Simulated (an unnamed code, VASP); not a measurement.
## MgSc: VASP beside the unnamed code

```xyz
2
Lattice="3.5965 0.0000 0.0000 0.0000 3.5965 0.0000 0.0000 0.0000 3.5965" Properties=species:S:1:pos:R:3 pbc="T T T"
Mg    0.0000    0.0000    0.0000
Sc    1.6828    1.6828    1.6828
```

Change from the starting cell: all Sc atoms moved -0.200 Å, as atom 2 along Cartesian [1 1 1].

Alike in both runs: task single point; functional LDA; k mesh 14 × 14 × 14; occupations gaussian, width 0.15 eV; no spin polarisation.

|  | VASP | unnamed code |
| --- | --- | --- |
| version | VASP 6.6.1 | unnamed code |
| potentials or method | VASP PAW LDA potentials, release 64 (Mg, Sc_sv), cutoff 520 eV | scalar-relativistic, plane waves, PAW |
| valence electrons in the cell | 13 | 21 |

|  | VASP | unnamed code | unnamed code less VASP |
| --- | --- | --- | --- |
| gap on the k mesh at the Fermi level (eV) | none | none | - |
| pressure (GPa) | -3.1 | -2.9 | +0.16 |
| traceless stress, the component that is largest in VASP (GPa) | 0.38 | 0.38 | +0.003 |
| rms of the force components (eV/Å) | 0.422 | 0.419 | -0.0032 |

LDA's correlation is that of Perdew and Zunger in VASP and of Perdew and Wang (1992) in the unnamed code. Atom by atom the forces differ by 0.003 eV/Å (rms over components). A gap of «none» marks a metal or a gap that the smearing closes. VASP's potentials hold 13 valence electrons a cell and the unnamed code's 21, so a difference there can come from the potentials and not from the codes.
